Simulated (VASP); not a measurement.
# RbCo3Ag (Pm-3m) in VASP: further runs, part 2 of 3

VASP 6.6.1. The steps go on from the part before.

**3. Relaxation of cell and atoms, PBE, collinear spin, ferromagnetic start**

This run uses another cell than the first one, of 15.68 Å³/atom.

Input file INCAR:

```
  PREC = Accurate
  ENCUT = 600
  EDIFF = 1E-6
  ISMEAR = 0
  SIGMA = 0.1
  LREAL = False
  LASPH = True
  NELM = 150
  ALGO = Fast
  ISIF = 3
  LWAVE = False
  LCHARG = False
  ISPIN = 2
  MAGMOM = 0 3 3 3 0
  LORBIT = 11
  LMAXMIX = 4
  GGA = PE
  IBRION = 2
  NSW = 90
  EDIFFG = -0.04
```

Input file KPOINTS:

```
Automatic mesh
0
Gamma
  4 4 4
```

Input file POSCAR:

```
RbCo3Ag
1.0
    4.2799835900      0.0000000000      0.0000000000
    0.0000000000      4.2799835900      0.0000000000
    0.0000000000      0.0000000000      4.2799835900
Rb Co Ag
1 3 1
Direct
    0.0000000000      0.0000000000      0.0000000000
    0.5000000000      0.0000000000      0.5000000000
    0.5000000000      0.5000000000      0.0000000000
    0.0000000000      0.5000000000      0.5000000000
    0.5000000000      0.5000000000      0.5000000000
```

Potentials or basis: VASP PAW PBE potentials, release 64 (Rb_sv, Co, Ag).

Launch:

```
$ cat potpaw_PBE.64/Rb_sv/POTCAR potpaw_PBE.64/Co/POTCAR potpaw_PBE.64/Ag/POTCAR > POTCAR
$ mpirun -np 1 vasp_std > vasp.out
```

OUTCAR:

```text
PREC = Accurate
   ENCUT = 600
   EDIFF = 1E-6
   ISMEAR = 0
   LREAL = False
   LASPH = True
   NELM = 150
   ISIF = 3
   ISPIN = 2
   LORBIT = 11
   GGA = PE
   IBRION = 2
   NSW = 90
   EDIFFG = -0.04

 ion  position               nearest neighbor table
   1  0.000  0.000  0.000-   2 3.03   3 3.03   4 3.03   2 3.03   4 3.03   3 3.03   4 3.03   4 3.03
                             2 3.03   3 3.03   2 3.03   3 3.03   5 3.71   5 3.71   5 3.71   5 3.71
   2  0.500  0.000  0.500-   5 2.14   5 2.14   4 3.03   1 3.03   1 3.03   3 3.03   3 3.03   4 3.03
                             3 3.03   3 3.03   1 3.03   4 3.03   1 3.03   4 3.03
   3  0.500  0.500  0.000-   5 2.14   5 2.14   4 3.03   1 3.03   2 3.03   4 3.03   2 3.03   1 3.03
                             2 3.03   2 3.03   1 3.03   4 3.03   4 3.03   1 3.03
   4  0.000  0.500  0.500-   5 2.14   5 2.14   3 3.03   1 3.03   1 3.03   3 3.03   1 3.03   2 3.03
                             1 3.03   2 3.03   3 3.03   2 3.03   3 3.03   2 3.03
   5  0.500  0.500  0.500-   2 2.14   3 2.14   4 2.14   3 2.14   2 2.14   4 2.14   1 3.71   1 3.71
                             1 3.71   1 3.71   1 3.71   1 3.71   1 3.71   1 3.71

  LATTYP: Found a simple cubic cell.
 ALAT       =     4.2799835900

  Lattice vectors:

 A1 = (   4.2799835900,   0.0000000000,   0.0000000000)
 A2 = (   0.0000000000,   4.2799835900,   0.0000000000)
 A3 = (   0.0000000000,   0.0000000000,   4.2799835900)

Analysis of symmetry for initial positions (statically):
=====================================================================
 Subroutine PRICEL returns:
 Original cell was already a primitive cell.

 Routine SETGRP: Setting up the symmetry group for a
 simple cubic supercell.

 Subroutine GETGRP returns: Found 48 space group operations
 (whereof 48 operations were pure point group operations)
 out of a pool of 48 trial point group operations.

The static configuration has the point symmetry O_h .

Analysis of symmetry for dynamics (positions and initial velocities):
=====================================================================
 Subroutine PRICEL returns:
 Original cell was already a primitive cell.

 Routine SETGRP: Setting up the symmetry group for a
 simple cubic supercell.

 Subroutine GETGRP returns: Found 48 space group operations
 (whereof 48 operations were pure point group operations)
 out of a pool of 48 trial point group operations.

The dynamic configuration has the point symmetry O_h .

Analysis of structural, dynamic, and magnetic symmetry:
=====================================================================
 Subroutine PRICEL returns:
 Original cell was already a primitive cell.

 Routine SETGRP: Setting up the symmetry group for a
 simple cubic supercell.

 Subroutine GETGRP returns: Found 48 space group operations
 (whereof 48 operations were pure point group operations)
 out of a pool of 48 trial point group operations.

The overall configuration has the point symmetry O_h .

 Subroutine INISYM returns: Found 48 space group operations
 (whereof 48 operations are pure point group operations),
 and found     1 'primitive' translations

----------------------------------------------------------------------------------------

                                     Primitive cell

  volume of cell :      78.4019

  direct lattice vectors                    reciprocal lattice vectors
     4.279983590  0.000000000  0.000000000     0.233645756  0.000000000  0.000000000
     0.000000000  4.279983590  0.000000000     0.000000000  0.233645756  0.000000000
     0.000000000  0.000000000  4.279983590     0.000000000  0.000000000  0.233645756

  length of vectors
     4.279983590  4.279983590  4.279983590     0.233645756  0.233645756  0.233645756

[... 57 lines left out ...]
   dimension x,y,z NGXF=    72 NGYF=   72 NGZF=   72
   ions per type =               1   3   1
   NGX,Y,Z   is equivalent  to a cutoff of  13.98, 13.98, 13.98 a.u.
   NGXF,Y,Z  is equivalent  to a cutoff of  27.97, 27.97, 27.97 a.u.
 SYSTEM =  unknown system
   PREC   = accura    normal or accurate (medium, high low for compatibility)
   ISTART =      0    job   : 0-new  1-cont  2-samecut
   ICHARG =      2    charge: 1-file 2-atom 10-const
   ISPIN  =      2    spin polarized calculation?
   LNONCOLLINEAR =      F non collinear calculations
   LSORBIT =      F    spin-orbit coupling
   LASPH  =      T    aspherical Exc in radial PAW
   ENCUT  =  600.0 eV  44.10 Ry    6.64 a.u.   8.55  8.55  8.55*2*pi/ulx,y,z
   NELM   =    150;   NELMIN=  2; NELMDL= -5     # of ELM steps
   EDIFF  = 0.1E-05   stopping-criterion for ELM
   LREAL  =      F    real-space projection
   EDIFFG = -.4E-01   stopping-criterion for IOM
   NSW    =     90    number of steps for IOM
   IBRION =      2    ionic relax: 0-MD 1-quasi-New 2-CG
   NFREE  =      1    steps in history (QN), initial steepest desc. (CG)
   ISIF   =      3    stress and relaxation
   ISYM   =      2    0-nonsym 1-usesym 2-fastsym
   POTIM  = 0.5000    time-step for ionic-motion
   TEBEG  =    0.0;   TEEND  =   0.0 temperature during run
   PSTRESS=    0.0 pullay stress
   NELECT =      47.0000    total number of electrons
   NUPDOWN=      -1.0000    fix difference up-down
   EMIN   =  10.00;   EMAX   =-10.00  energy-range for DOS
   EFERMI =   0.00;   METHOD = LEGACY
   ISMEAR =     0;   SIGMA  =   0.10  broadening in eV -4-tet -1-fermi 0-gaus
   EFERMI_NEDOS =   21; number of points for ismear=-14 and -15
   IALGO  =     68    algorithm
   IMIX   =      4    mixing-type and parameters
     AMIX     =   0.40;   BMIX     =  1.00
     AMIX_MAG =   1.60;   BMIX_MAG =  1.00
  volume/ion in A,a.u.               =      15.68       105.82
  Fermi-wavevector in a.u.,A,eV,Ry     =   1.380380  2.608540 25.925209  1.905449
  Thomas-Fermi vector in A             =   2.505262
   LORBIT       =     11    0 simple, 1 ext, 2 COOP (PROOUT), +10 PAW based schemes
   GGA     = PE    functional components
   LHFCALC =     F    Hartree Fock is set to
   AEXX    =    0.0000 exact exchange contribution
   IVDW    =     0    specifies the selected vdW correction
   LEPSILON=     F    determine dielectric tensor
   LRPA    =     F    only Hartree local field effects (RPA)
 conjugate gradient relaxation of ions
 spin polarized calculation
 RMM-DIIS sequential band-by-band and
 Gauss-broadening in eV      SIGMA  =   0.10
  energy-cutoff  :      600.00
  volume of cell :       78.40
 maximum number of plane-waves:      2657
 NGX is ok and might be reduce to    36

--------------------------------------- Ionic step        1  -------------------------------------------

 number of electron      46.9999982 magnetization       4.5152457

 Free energy of the ion-electron system (eV)
  ---------------------------------------------------
  ext. energy  EPLUGINS =         0.00000000
  ---------------------------------------------------
  free energy    TOTEN  =       -13.34265574 eV

  energy without entropy =      -13.31100667  energy(sigma->0) =      -13.32683121

 E-fermi :   7.2383     XC(G=0): -11.5720

 val. band max:        7.2240192331   @ k =   0.5000   0.5000   0.0000
 cond. band min:       7.2762287587   @ k =   0.5000   0.5000   0.0000
 fundamental gap:      0.0522095256
 Fermi energy:         7.2382621267

 spin component 1

 k-point     1 :       0.0000    0.0000    0.0000
  band No.  band energies     occupation
      1     -19.1790      1.00000
      2      -3.4663      1.00000
      3      -3.4663      1.00000
      4      -3.4663      1.00000
      5      -1.3471      1.00000
      6      -1.3471      1.00000
[... 867 lines left out ...]
--------------------------------------- Ionic step        5  -------------------------------------------

 number of electron      47.0000064 magnetization       6.8095467

 Free energy of the ion-electron system (eV)
  ---------------------------------------------------
  ext. energy  EPLUGINS =         0.00000000
  ---------------------------------------------------
  free energy    TOTEN  =       -17.43881451 eV

  energy without entropy =      -17.38793552  energy(sigma->0) =      -17.41337501

 E-fermi :   3.2280     XC(G=0):  -9.3703

 val. band max:        3.2135501315   @ k =   0.2500   0.2500   0.2500
 cond. band min:       3.2330704888   @ k =   0.5000   0.5000   0.2500
 fundamental gap:      0.0195203573
 Fermi energy:         3.2280144569

 spin component 1

 k-point     1 :       0.0000    0.0000    0.0000
  band No.  band energies     occupation
      1     -23.2362      1.00000
      2      -7.3975      1.00000
      3      -7.3975      1.00000
      4      -7.3975      1.00000
      5      -2.6831      1.00000
      6      -2.6831      1.00000
[... 744 lines left out ...]
  FREE ENERGIE OF THE ION-ELECTRON SYSTEM (eV)
  ---------------------------------------------------
  free  energy   TOTEN  =       -17.4388145050 eV

  energy  without entropy=      -17.3879355150  energy(sigma->0) =      -17.41337501

 reached required accuracy - stopping structural energy minimisation

 total charge

# of ion       s       p       d       tot
------------------------------------------
    1        1.953   5.331   0.044   7.328
    2        0.446   0.171   7.146   7.763
    3        0.446   0.171   7.146   7.763
    4        0.446   0.171   7.146   7.763
    5        0.585   0.485   9.006  10.076
--------------------------------------------------
tot          3.877   6.329  30.488  40.695

 magnetization (x)

# of ion       s       p       d       tot
------------------------------------------
    1       -0.001   0.002  -0.004  -0.003
    2        0.060   0.001   2.132   2.192
    3        0.060   0.001   2.132   2.192
    4        0.060   0.001   2.132   2.192
    5       -0.024  -0.032   0.149   0.092
--------------------------------------------------
tot          0.153  -0.026   6.539   6.666
```

Wall time 7.7 min (1 thread of Intel Xeon 8481C, shared host); peak memory 0.28 GiB.

Results:

```yaml
Free_energy: -17.4388 eV
Relaxed_volume: 24.56 Å³/atom
Relaxed_cell: a = 4.971 Å, b = 4.971 Å, c = 4.971 Å, α = 90.00°, β = 90.00°, γ = 90.00°
Space_group_after_relaxing_to_0.1_Å: Pm-3m (No. 221)
Energy_gained_by_relaxing: 819.2 meV/atom
Ionic_steps: 5
Pressure_after_relaxing: 0.0 GPa
Net_moment: 6.81 μB per cell
Site_moments: Rb -0.00; Co +2.19; Ag +0.09 μB
Valence_electrons_inside_the_program's_atomic_spheres: Rb 7.33; Co 7.76; Ag 10.08
```

The path:
```
step  energy change (eV)  largest force (eV/Å)  pressure (GPa)  volume (Å³)
   1              0.0000                0.0000           44.95        78.40
   2             -3.5853                0.0000           -2.73       139.66
   3             -4.0662                0.0000            1.83       117.34
   4             -4.0909                0.0000           -0.70       125.10
   5             -4.0962                0.0000           -0.04       122.82
```

Final structure:
```xyz
5
Lattice="4.9708 0.0000 0.0000 0.0000 4.9708 0.0000 0.0000 0.0000 4.9708" Properties=species:S:1:pos:R:3 pbc="T T T"
Rb    0.0000    0.0000    0.0000
Co    2.4854    0.0000    2.4854
Co    2.4854    2.4854    0.0000
Co    0.0000    2.4854    2.4854
Ag    2.4854    2.4854    2.4854
```

Caveat: the k points lie up to 0.32 Å⁻¹ apart in the final cell; the volume moved by over 15 % at a fixed basis, so the end points are rough.

**4. Single point, PBE, collinear spin, ferromagnetic start**

This run uses another cell than the first one, of 24.43 Å³/atom.

Input file INCAR:

```
SYSTEM = RbCo3Ag
ALGO = Normal
EDIFF = 1E-6
ENCUT = 520
GGA = PE
ISIF = 2
ISMEAR = 0
ISPIN = 2
LASPH = .TRUE.
LCHARG = .FALSE.
LMAXMIX = 4
LORBIT = 11
LREAL = .FALSE.
LWAVE = .FALSE.
MAGMOM = 0 2.4 2.4 2.4 0.15
NBANDS = 36
NELM = 150
PREC = Accurate
SIGMA = 0.1
```

Input file KPOINTS:

```
k-points
0
G
  8 8 8
  0 0 0
```

POSCAR, as its differences from that of step 3:

```diff
@@ -2,5 +2,5 @@
 1.0
-    4.2799835900      0.0000000000      0.0000000000
-    0.0000000000      4.2799835900      0.0000000000
-    0.0000000000      0.0000000000      4.2799835900
+    4.9616653439      0.0000000000      0.0000000000
+    0.0000000000      4.9616653439      0.0000000000
+    0.0000000000      0.0000000000      4.9616653439
 Rb Co Ag
```

Launch:

```
$ cat potpaw_PBE.64/Rb_sv/POTCAR potpaw_PBE.64/Co/POTCAR potpaw_PBE.64/Ag/POTCAR > POTCAR
$ mpirun -np 1 vasp_std > vasp.out
```

Run time: 6 min. Hardware: 1 thread of Intel Xeon 8481C, shared host; peak memory 0.45 GiB.

The run converged. Its results:

```yaml
Free_energy: -17.4872 eV
Pressure: -0.1 GPa
Net_moment: 6.38 μB per cell
Site_moments: Rb -0.01; Co +2.11; Ag +0.06 μB
Valence_electrons_inside_the_program's_atomic_spheres: Rb 7.33; Co 7.78; Ag 10.08
```

Levels at points of the mesh, in eV from the Fermi level:
Spin up:
```csv
k point,band 24,band 25,band 26,band 27,band 28,band 29,band 30,band 31
"(0.00, 0.00, 0.00)",-1.28,-1.28,1.02,1.02,1.02,2.14,2.14,5.22
"(0.50, 0.00, 0.00)",-1.60,-1.60,-1.26,1.51,1.51,2.96,3.22,5.04
"(0.50, 0.50, 0.00)",-1.64,-1.52,-1.11,-1.11,0.77,3.20,3.85,3.85
"(0.50, 0.50, 0.50)",-1.54,-1.54,-0.66,-0.66,-0.66,1.99,1.99,1.99
```
Spin down:
| k point | band 19 | band 20 | band 21 | band 22 | band 23 | band 24 |
| --- | --- | --- | --- | --- | --- | --- |
| (0.00, 0.00, 0.00) | 0.12 | 0.22 | 0.22 | 0.49 | 0.49 | 0.49 |
| (0.50, 0.00, 0.00) | -0.21 | -0.14 | 0.04 | 0.10 | 0.24 | 0.24 |
| (0.50, 0.50, 0.00) | -0.31 | -0.07 | -0.07 | 0.16 | 0.20 | 0.20 |
| (0.50, 0.50, 0.50) | -0.34 | -0.11 | -0.11 | -0.11 | 0.49 | 0.49 |

(Continued in part 3 of 3.)
